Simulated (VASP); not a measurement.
Input of a VASP 6.6.1 run:

INCAR

```
PREC     = Accurate       # precision mode
ENCUT    = 800            # plane-wave cutoff, eV
EDIFF    = 1E-6           # SCF threshold, eV
ISMEAR   = 0              # smearing method
SIGMA    = 0.1            # smearing width, eV
LREAL    = False          # projectors in reciprocal space
LASPH    = True           # aspherical terms in the spheres
NELM     = 300            # most SCF steps
ALGO     = All            # electronic algorithm
ISIF     = 2              # what is computed and relaxed
LWAVE    = False          # write WAVECAR
LCHARG   = True           # write CHGCAR
GGA      = PE             # functional
LVHAR    = True         
NBANDS   = 25             # bands
GGA_COMPAT= False        
LMAXMIX  = 6              # l up to which the mixer works
ISEARCH  = 1            
KPAR     = 4
```

File KPOINTS:

```
Automatic mesh
0
Gamma
  14 14 10
```

File POSCAR:

```
SmO3
1.0
    3.5249766880      0.0000000000      0.0000000000
    0.0000000000      3.5249766880      0.0000000000
    0.0000000000      0.0000000000      4.4397920256
Sm O
1 3
Direct
    0.0000000000      0.0000000000      0.0000000000
    0.5000000000      0.5000000000      0.8335049800
    0.0000000000      0.0000000000      0.5000000000
    0.5000000000      0.5000000000      0.1664950200
```

Potentials or basis: VASP PAW PBE potentials, release 64 (Sm, O).

The run is started by

```bash
$ cat potpaw_PBE.64/Sm/POTCAR potpaw_PBE.64/O/POTCAR > POTCAR
$ mpirun -np 4 vasp_std > vasp.out
```

(1) Estimate the largest force.

(2) Predict the band gap on the k mesh.

(3) What does it give for the pressure?

Answers

(1) 0.411 eV/Å.

(2) zero (bands 17 and 18 overlap by 0.21 eV).

(3) -9.4 GPa.

Caveat: the stress differs along the axes, from -21 to -4 GPa; spin-orbit coupling is left out, which moves the levels of the heavy elements; the run has no spin polarisation; semilocal functionals describe open f shells poorly, which spoils levels, moments and volumes.

Cost: the PBE single point behind this (4 atoms in its input) took 6.9 min of wall time on 4 MPI ranks of Intel Xeon 6975P-C (Granite Rapids). The host was shared, so the time is rough.
